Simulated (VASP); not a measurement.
Co:

```xyz
4
Lattice="2.4706 0.0000 0.0000 -1.2353 2.1396 0.0000 0.0000 0.0000 8.0882" Properties=species:S:1:pos:R:3 pbc="T T T"
Co    1.2353    0.7132    6.0662
Co    0.0000    0.0000    4.0441
Co    0.0000    1.4264    2.0221
Co    0.0000    0.0000    0.0000
```

Base run:

* Program: VASP 6.6.1
* Functional: RPBE
* Dispersion: D3(BJ)
* Potentials or basis: VASP PAW PBE potentials, release 64 (Co)
* Cutoff: 520 eV
* k mesh: 12 × 12 × 4
* Occupations: fermi-dirac, width 0.05 eV
* Spin: collinear spin, ferromagnetic start
* Starting moments: [2.0, 2.0, 2.0, 2.0] μB

Its results: pressure -21.2 GPa; net moment 6.62 μB per cell; site moments Co +1.68, +1.66 (each value once) μB.

Problem. The run is repeated on the same cell with these changes: functional from RPBE to PBEsol. What comes out?

Solution. Pressure -12.4 GPa; net moment 6.55 μB per cell; site moments Co +1.66, +1.64 (each value once) μB.

Caveats: the cell stands under tension; the PAW data sets were made with another functional, which shifts forces and pressure a little; the dispersion term is far too large for a dense solid, which distorts pressure and volume (at least some runs).

Wall-clock times with 4 atoms in the input: PBEsol+D3(BJ) single point, 71 s on one MPI rank of Intel Xeon 6975P-C (Granite Rapids); RPBE+D3(BJ) single point, 78 s on one MPI rank of AMD EPYC 9R45 (Zen 5). Launch command: `mpirun -np 1 vasp_std > vasp.out`. Each time covers all that its run computed. The hosts were shared with other jobs.
